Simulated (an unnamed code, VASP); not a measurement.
**Zr4Si8H: VASP beside the unnamed code**

Contents of INCAR:

```
SYSTEM = Zr4Si8H
PREC     = Accurate       ! precision mode
ENCUT    = 520            ! plane-wave cutoff, eV
EDIFF    = 1E-6           ! SCF threshold, eV
ISMEAR   = 0              ! smearing method
SIGMA    = 0.1            ! smearing width, eV
LREAL    = .False.        ! projectors in reciprocal space
LASPH    = .True.         ! aspherical terms in the spheres
NELM     = 100            ! most SCF steps
ALGO     = Normal         ! electronic algorithm
ISIF     = 2              ! what is computed and relaxed
LWAVE    = .False.        ! write WAVECAR
LCHARG   = .False.        ! write CHGCAR
LDIPOL   = .True.       
IDIPOL   = 3            
DIPOL    = 0.5 0.5 0.483
GGA      = PS             ! functional
NBANDS   = 52             ! bands
```

KPOINTS

```
Automatic mesh
0
Gamma
  8 8 1
  0 0 0
```

File POSCAR:

```
Zr4Si8H
1.0
    3.6567655750      0.0000000000      0.0000000000
    0.0000000000      3.6742585520      0.0000000000
    0.0000000000      0.0000000000     31.4530958601
Si Zr H
8 4 1
Direct
    0.2500000000      0.5000000000      0.2702436682
    0.7500000000      0.0000000000      0.2704583514
    0.2500000000      0.0000000000      0.3611375859
    0.7500000000      0.0000000000      0.4111138191
    0.2500000000      0.0000000000      0.5024279006
    0.7500000000      0.5000000000      0.5023556793
    0.2500000000      0.5000000000      0.5953667887
    0.7500000000      0.5000000000      0.6480932133
    0.7500000000      0.5000000000      0.3376312043
    0.2500000000      0.5000000000      0.4346202008
    0.7500000000      0.0000000000      0.5691137127
    0.2500000000      0.0000000000      0.6619846606
    0.2500000000      0.5000000000      0.7193368984
```

Input for the unnamed code:

```yaml
crystal:
  lattice:
    - [3.656765575, 0.0, 0.0]
    - [0.0, 3.674258552, 0.0]
    - [0.0, 0.0, 31.4530958601]
  atoms:
    - { symbol: Si, position: [0.25, 0.5, 0.2702436682] }
    - { symbol: Si, position: [0.75, 0.0, 0.2704583514] }
    - { symbol: Zr, position: [0.75, 0.5, 0.3376312043] }
    - { symbol: Si, position: [0.25, 0.0, 0.3611375859] }
    - { symbol: Si, position: [0.75, 0.0, 0.4111138191] }
    - { symbol: Zr, position: [0.25, 0.5, 0.4346202008] }
    - { symbol: Si, position: [0.25, 0.0, 0.5024279006] }
    - { symbol: Si, position: [0.75, 0.5, 0.5023556793] }
    - { symbol: Zr, position: [0.75, 0.0, 0.5691137127] }
    - { symbol: Si, position: [0.25, 0.5, 0.5953667887] }
    - { symbol: Si, position: [0.75, 0.5, 0.6480932133] }
    - { symbol: Zr, position: [0.25, 0.0, 0.6619846606] }
    - { symbol: H, position: [0.25, 0.5, 0.7193368984] }
basis:
  ecutwfc: 420
kpoints:
  mp_grid: { grid: [8, 8, 1] }
hamiltonian:
  xc: pbesol
scf:
  occupations: { method: gaussian, width: 0.1 }
output:
  forces: true
  stress: true
  eigenvalues: true
  write_density: true
  write_potential: true
  elf: true
  volumetric_format: npy
efield:
  axis: 3
  dipole_correction: true
  ramp_width: 0.04
```

Alike in both runs: task single point; functional PBEsol; k mesh 8 × 8 × 1; occupations gaussian, width 0.1 eV; no spin polarisation.

|  | VASP | unnamed code |
| --- | --- | --- |
| version | VASP 6.6.1 | unnamed code |
| potentials or method | VASP PAW PBE potentials, release 64 (Si, Zr_sv, H) | scalar-relativistic, plane waves, PAW |
| plane-wave cutoff (eV) | 520 | 420 |
| valence electrons in the cell | 81 | 81 |

|  | VASP | unnamed code | unnamed code less VASP |
| --- | --- | --- | --- |
| gap on the k mesh at the Fermi level (eV) | none | none | - |
| rms of the force components (eV/Å) | 0.451 | 0.448 | -0.0026 |

VASP's potentials were made for PBE, not for PBEsol. A gap of «none» marks a metal or a gap that the smearing closes. With one functional, cell and mesh, what is left measures potentials, basis and numerics. The unnamed code's warnings: xc potential rough in thin density.

Time and hardware:

|  | VASP | unnamed code |
| --- | --- | --- |
| wall time | not given | 38 s |
| run on | 1 core | 2 threads |
| processor | AMD EPYC 7R43 (Zen 3) | Arm Neoverse V2 |
| launch command | `mpirun -np 1 vasp_std > vasp.out` | `dft run input.yaml --threads 2 --pin off --max-ram 5120MiB --backend cpu --events-out ev --progress --plain --runs-dir out` |

Each run was timed once on a shared host, so it is rough. A run may also have computed things that aren't shown. The unnamed code was a development build.
